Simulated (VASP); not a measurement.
# Al3B2W (P6/mmm) in VASP: relaxation of cell and atoms with PBE

Aim: the relaxation of cell and atoms of Al3B2W with PBE.

Program: VASP 6.6.1. These are calculated values, not measurements. Logs are shortened: lines on timing, memory, paths and dates and some standing lists are left out, and cuts for length are marked.

## (1) The cell of the first run

It takes space group P6/mmm (No. 191, hexagonal). Conventional cell: a = 5.316 Å, b = 5.316 Å, c = 3.117 Å, α = 90.00°, β = 90.00°, γ = 120.00°. Al (site symmetry mmm) has 4 B at 2.19 Å and 4 Al at 2.66 Å within 2.9 Å. B (site symmetry -6m2) has 6 Al at 2.19 Å within 2.9 Å. Within 4.0 Å of W (site symmetry 6/mmm) lie 6 B at 3.07 Å and 12 Al at 3.08 Å and 2 W at 3.12 Å.

The cell was generated, and may not be a known phase.

## (2) Relaxation of cell and atoms, PBE

File INCAR:

```
ALGO = Normal
EDIFF = 1E-7
EDIFFG = -0.08
ENCUT = 500
GGA = PE
GGA_COMPAT = F
IBRION = 2
ISIF = 3
ISMEAR = 0
LASPH = T
LCHARG = F
LREAL = F
LWAVE = F
NELM = 120
NELMIN = 4
NSW = 36
PREC = Accurate
SIGMA = 0.2
```

File KPOINTS:

```
k-points
0
Gamma
  4 4 5
```

File POSCAR:

```
Al3B2W
1.0
    5.3163648900      0.0000000000      0.0000000000
   -2.6581824500      4.6041070500      0.0000000000
    0.0000000000      0.0000000000      3.1167288400
Al B W
3 2 1
Direct
    0.0000000000      0.5000000000      0.0000000000
    0.5000000000      0.5000000000      0.0000000000
    0.5000000000      0.0000000000      0.0000000000
    0.6666666700      0.3333333300      0.5000000000
    0.3333333300      0.6666666700      0.5000000000
    0.0000000000      0.0000000000      0.5000000000
```

Potentials or basis: VASP PAW PBE potentials, release 64 (Al, B, W_sv).

On the command line:

```sh
cat potpaw_PBE.64/Al/POTCAR potpaw_PBE.64/B/POTCAR potpaw_PBE.64/W_sv/POTCAR > POTCAR
mpirun -np 1 vasp_std > vasp.out
```

OUTCAR:

```text
EDIFF = 1E-7
   EDIFFG = -0.08
   ENCUT = 500
   GGA = PE
   IBRION = 2
   ISIF = 3
   ISMEAR = 0
   LASPH = T
   LREAL = F
   NELM = 120
   NELMIN = 4
   NSW = 36
   PREC = Accurate

 ion  position               nearest neighbor table
   1  0.000  0.500  0.000-   4 2.19   5 2.19   4 2.19   5 2.19   3 2.66   3 2.66   2 2.66   2 2.66
                             6 3.08   6 3.08   6 3.08   6 3.08
   2  0.500  0.500  0.000-   4 2.19   5 2.19   4 2.19   5 2.19   1 2.66   1 2.66   3 2.66   3 2.66
                             6 3.08   6 3.08   6 3.08   6 3.08
   3  0.500  0.000  0.000-   4 2.19   5 2.19   4 2.19   5 2.19   1 2.66   1 2.66   2 2.66   2 2.66
                             6 3.08   6 3.08   6 3.08   6 3.08
   4  0.667  0.333  0.500-   1 2.19   1 2.19   3 2.19   3 2.19   2 2.19   2 2.19
   5  0.333  0.667  0.500-   1 2.19   1 2.19   3 2.19   3 2.19   2 2.19   2 2.19
   6  0.000  0.000  0.500-   2 3.08   2 3.08   2 3.08   2 3.08   3 3.08   3 3.08   3 3.08   3 3.08
                             1 3.08   1 3.08   1 3.08   1 3.08

  LATTYP: Found a hexagonal cell.
 ALAT       =     5.3163648900
 C/A-ratio  =     0.5862518665

  Lattice vectors:

 A1 = (   5.3163648900,   0.0000000000,   0.0000000000)
 A2 = (  -2.6581824500,   4.6041070500,   0.0000000000)
 A3 = (   0.0000000000,   0.0000000000,   3.1167288400)

Analysis of symmetry for initial positions (statically):
=====================================================================
 Subroutine PRICEL returns:
 Original cell was already a primitive cell.

 Routine SETGRP: Setting up the symmetry group for a
 hexagonal supercell.

 Subroutine GETGRP returns: Found 24 space group operations
 (whereof 24 operations were pure point group operations)
 out of a pool of 24 trial point group operations.

The static configuration has the point symmetry D_6h.

Analysis of symmetry for dynamics (positions and initial velocities):
=====================================================================
 Subroutine PRICEL returns:
 Original cell was already a primitive cell.

 Routine SETGRP: Setting up the symmetry group for a
 hexagonal supercell.

 Subroutine GETGRP returns: Found 24 space group operations
 (whereof 24 operations were pure point group operations)
 out of a pool of 24 trial point group operations.

The dynamic configuration has the point symmetry D_6h.

 Subroutine INISYM returns: Found 24 space group operations
 (whereof 24 operations are pure point group operations),
 and found     1 'primitive' translations

----------------------------------------------------------------------------------------

                                     Primitive cell

  volume of cell :      76.2885

  direct lattice vectors                    reciprocal lattice vectors
[... 77 lines left out ...]
   LNONCOLLINEAR =      F non collinear calculations
   LSORBIT =      F    spin-orbit coupling
   LASPH  =      T    aspherical Exc in radial PAW
   ENCUT  =  500.0 eV  36.75 Ry    6.06 a.u.   9.69  9.69  5.68*2*pi/ulx,y,z
   NELM   =    120;   NELMIN=  4; NELMDL= -5     # of ELM steps
   EDIFF  = 0.1E-06   stopping-criterion for ELM
   LREAL  =      F    real-space projection
   EDIFFG = -.8E-01   stopping-criterion for IOM
   NSW    =     36    number of steps for IOM
   IBRION =      2    ionic relax: 0-MD 1-quasi-New 2-CG
   NFREE  =      1    steps in history (QN), initial steepest desc. (CG)
   ISIF   =      3    stress and relaxation
   ISYM   =      2    0-nonsym 1-usesym 2-fastsym
   POTIM  = 0.5000    time-step for ionic-motion
   TEBEG  =    0.0;   TEEND  =   0.0 temperature during run
   PSTRESS=    0.0 pullay stress
   NELECT =      29.0000    total number of electrons
   NUPDOWN=      -1.0000    fix difference up-down
   EMIN   =  10.00;   EMAX   =-10.00  energy-range for DOS
   EFERMI =   0.00;   METHOD = LEGACY
   ISMEAR =     0;   SIGMA  =   0.20  broadening in eV -4-tet -1-fermi 0-gaus
   EFERMI_NEDOS =   21; number of points for ismear=-14 and -15
   IALGO  =     38    algorithm
   IMIX   =      4    mixing-type and parameters
     AMIX     =   0.40;   BMIX     =  1.00
     AMIX_MAG =   1.60;   BMIX_MAG =  1.00
  volume/ion in A,a.u.               =      12.71        85.80
  Fermi-wavevector in a.u.,A,eV,Ry     =   1.185917  2.241059 19.135233  1.406400
  Thomas-Fermi vector in A             =   2.322101
   LORBIT       =      0    0 simple, 1 ext, 2 COOP (PROOUT), +10 PAW based schemes
   GGA     = PE    functional components
   LHFCALC =     F    Hartree Fock is set to
   AEXX    =    0.0000 exact exchange contribution
   IVDW    =     0    specifies the selected vdW correction
   LEPSILON=     F    determine dielectric tensor
   LRPA    =     F    only Hartree local field effects (RPA)
 conjugate gradient relaxation of ions
 non-spin polarized calculation
 Gauss-broadening in eV      SIGMA  =   0.20
  energy-cutoff  :      500.00
  volume of cell :       76.29
 maximum number of plane-waves:      1954
 NGX is ok and might be reduce to    40

--------------------------------------- Ionic step        1  -------------------------------------------

 number of electron      29.0000001 magnetization

 Free energy of the ion-electron system (eV)
  ---------------------------------------------------
  ext. energy  EPLUGINS =         0.00000000
  ---------------------------------------------------
  free energy    TOTEN  =       -34.23091283 eV

  energy without entropy =      -34.18607502  energy(sigma->0) =      -34.20849392

------------------------ aborting loop because EDIFF is reached ----------------------------------------

  FORCE on cell =-STRESS in cart. coord.  units (eV):
  Direction    XX          YY          ZZ          XY          YZ          ZX
  --------------------------------------------------------------------------------------
  -------------------------------------------------------------------------------------
  Total       -6.8589421     -6.8589421      3.6193766      0.0000000      0.0000000      0.0000000
  in kB     -144.0484227   -144.0484227     76.0125211      0.0000002      0.0000000      0.0000000
  external PRESSURE =     -70.6947747 kB  Pullay stress =       0.0000000 kB
[... 147 lines left out ...]
--------------------------------------- Ionic step        5  -------------------------------------------

 number of electron      29.0000000 magnetization

 Free energy of the ion-electron system (eV)
  ---------------------------------------------------
  ext. energy  EPLUGINS =         0.00000000
  ---------------------------------------------------
  free energy    TOTEN  =       -34.85054387 eV

  energy without entropy =      -34.81266940  energy(sigma->0) =      -34.83160663

 E-fermi :   9.6657     XC(G=0): -11.7731

 val. band max:        9.5907766612   @ k =   0.0000   0.0000   0.4000
 cond. band min:       9.7035458826   @ k =   0.5000  -0.0000   0.0000
 fundamental gap:      0.1127692213
 Fermi energy:         9.6657437565

 k-point     1 :       0.0000    0.0000    0.0000
  band No.  band energies     occupation
      1     -64.7720      2.00000
      2     -28.9989      2.00000
      3     -28.9989      2.00000
      4     -28.6642      2.00000
      5      -3.5100      2.00000
      6       1.4651      2.00000
[... 274 lines left out ...]
  FREE ENERGIE OF THE ION-ELECTRON SYSTEM (eV)
  ---------------------------------------------------
  free  energy   TOTEN  =       -34.8505438675 eV

  energy  without entropy=      -34.8126693972  energy(sigma->0) =      -34.83160663

 reached required accuracy - stopping structural energy minimisation
```

Wall time 86 s (1 thread of Intel Xeon (Emerald Rapids), shared host); peak memory 0.21 GiB.

What came out:

```
Free energy                           : -34.8505 eV
Relaxed volume                        : 11.76 Å³/atom
Relaxed cell                          : a = 4.983 Å, b = 4.983 Å, c = 3.281 Å, α = 90.00°, β = 90.00°, γ = 120.00°
Space group after relaxing (to 0.1 Å) : P6/mmm (No. 191)
Energy gained by relaxing             : 103.3 meV/atom
Ionic steps                           : 5
Pressure after relaxing               : 0.1 GPa
Band gap on the k mesh                : zero (an odd number of electrons rules out a gap without spin polarisation)
```

Step by step:
| step | energy change (eV) | largest force (eV/Å) | pressure (GPa) | volume (Å³) |
| --- | --- | --- | --- | --- |
| 1 | 0.0000 | 0.0000 | -7.07 | 76.29 |
| 2 | -0.5755 | 0.0000 | 2.07 | 70.09 |
| 3 | -0.5874 | 0.0000 | 3.93 | 69.22 |
| 4 | -0.6038 | 0.0000 | -2.44 | 71.50 |
| 5 | -0.6196 | 0.0000 | 0.07 | 70.54 |

Final structure:
```
Al B W
1.0
     4.98287    0.00000    0.00000
    -2.49144    4.31529    0.00000
     0.00000    0.00000    3.28059
Al B W
3 2 1
Direct
  0.00000 0.50000 0.00000
  0.50000 0.50000 0.00000
  0.50000 0.00000 0.00000
  0.66667 0.33333 0.50000
  0.33333 0.66667 0.50000
  0.00000 0.00000 0.50000
```

Caveat: the k points lie up to 0.38 Å⁻¹ apart in the final cell, too coarse for converged energies and pressures of a metal; spin-orbit coupling is left out, which moves the levels of the heavy elements.

The gap in the log of VASP goes by the Fermi energy; the results here count the filled bands.